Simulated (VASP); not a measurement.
The system is Si2BiTe5.

```
Si Bi Te
1.0
    -3.73369    3.73369    4.98474
     3.73369   -3.73369    4.98474
     3.73369    3.73369   -4.98474
Si Bi Te
2 1 5
Direct
  0.50000 0.00000 0.50000
  0.00000 0.50000 0.50000
  0.00000 0.00000 0.00000
  0.50000 0.50000 0.50000
  0.00000 0.00000 0.50000
  0.50000 0.00000 0.00000
  0.00000 0.50000 0.00000
  0.50000 0.50000 0.00000
```

The cell was generated, and may not be a known phase.

| Item | Value |
| --- | --- |
| Program | VASP 6.6.1 |
| Task | relaxation of cell and atoms |
| Functional | PBE |
| Potentials or basis | VASP PAW PBE potentials, release 64 (Si, Bi_d, Te) |
| Cutoff | 500 eV |
| k mesh | 3 × 3 × 3 |
| Occupations | gaussian, width 0.2 eV |
| Spin | no spin polarisation |

At the start: pressure -7.8 GPa; volume 34.74 Å³/atom.

Task: Where does the relaxation end?

Result: Over 9 steps the energy falls by 413.9 meV/atom and the volume is 26.22 Å³/atom (-24.5 %); space group I4/mmm (No. 139, to 0.1 Å) before and after.

Step by step:
```
step  energy change (eV)  largest force (eV/Å)  pressure (GPa)  volume (Å³)
   1              0.0000                0.0000           -7.77       277.96
   2             -2.1665                0.0000           -0.92       215.48
   3             -2.1877                0.0000            0.25       210.68
   4             -2.3711                0.0000            0.27       209.94
   5             -3.0890                0.0000            0.71       206.46
   6             -2.5491                0.0000            5.93       193.37
   7             -3.2685                0.0000            2.06       202.43
   8             -3.2503                0.0000           -2.29       218.23
   9             -3.3111                0.0000           -0.17       209.74
```

Final structure:
```
CELL_PARAMETERS angstrom
-3.76575 3.76575 3.69761
3.76575 -3.76575 3.69761
3.76575 3.76575 -3.69761
ATOMIC_POSITIONS crystal
Si 0.50000 0.00000 0.50000
Si 0.00000 0.50000 0.50000
Bi 0.00000 0.00000 0.00000
Te 0.50000 0.50000 0.50000
Te 0.00000 0.00000 0.50000
Te 0.50000 0.00000 0.00000
Te 0.00000 0.50000 0.00000
Te 0.50000 0.50000 0.00000
```

Caveat: the volume moved by over 15 % at a fixed basis, so the end points are rough; an odd number of electrons without spin polarisation forces a metal; a magnetic or distorted state may lie lower.

The PBE cell relaxation behind this (8 atoms in its input) took 13 min of wall time on one MPI rank of Intel Xeon 8259CL. The command was `mpirun -np 1 vasp_std > vasp.out`. The host was shared with other jobs, which can slow a run.
